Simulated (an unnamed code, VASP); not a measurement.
## Two plane-wave programs on InSb

```
In Sb
1.0
     3.24558    0.00000    0.00000
     0.00000    6.54552    0.00000
     0.00000    0.00000    2.93621
In Sb
1 1
Direct
  0.00000 0.00000 0.12457
  0.00000 0.50000 0.12543
```

Change from the starting cell: strain +0.050 along x and y, -0.050 along z, atoms carried along.

Alike in both runs: task single point; functional PBE; k mesh 20 × 10 × 20; occupations gaussian, width 0.15 eV; no spin polarisation.

|  | VASP | unnamed code |
| --- | --- | --- |
| version | VASP 6.6.1 | unnamed code |
| potentials or method | VASP PAW PBE potentials, release 64 (In_d, Sb), cutoff 520 eV | scalar-relativistic, plane waves, PAW |
| valence electrons in the cell | 18 | 28 |

|  | VASP | unnamed code | unnamed code less VASP |
| --- | --- | --- | --- |
| gap on the k mesh at the Fermi level (eV) | none | none | - |
| pressure (GPa) | -0.8 | -0.7 | +0.03 |
| traceless stress, the component that is largest in VASP (GPa) | 5.71 | 5.69 | -0.020 |

A gap of «none» marks a metal or a gap that the smearing closes. VASP's potentials hold 18 valence electrons a cell and the unnamed code's 28, so a difference there can come from the potentials and not from the codes.

Spin-orbit coupling is off throughout.

How long it took:

- unnamed code: 47 s of wall time on 2 threads of an Intel Xeon at 2.7 GHz, started by `dft run input.yaml --threads 2 --pin off --max-ram 5120MiB --backend cpu --events-out ev --progress --plain --runs-dir out`.

Each run was timed once on a host shared with other jobs, which can slow it. A time includes anything else that the run computed. The unnamed code was a development build. These times show the scale of the cost.
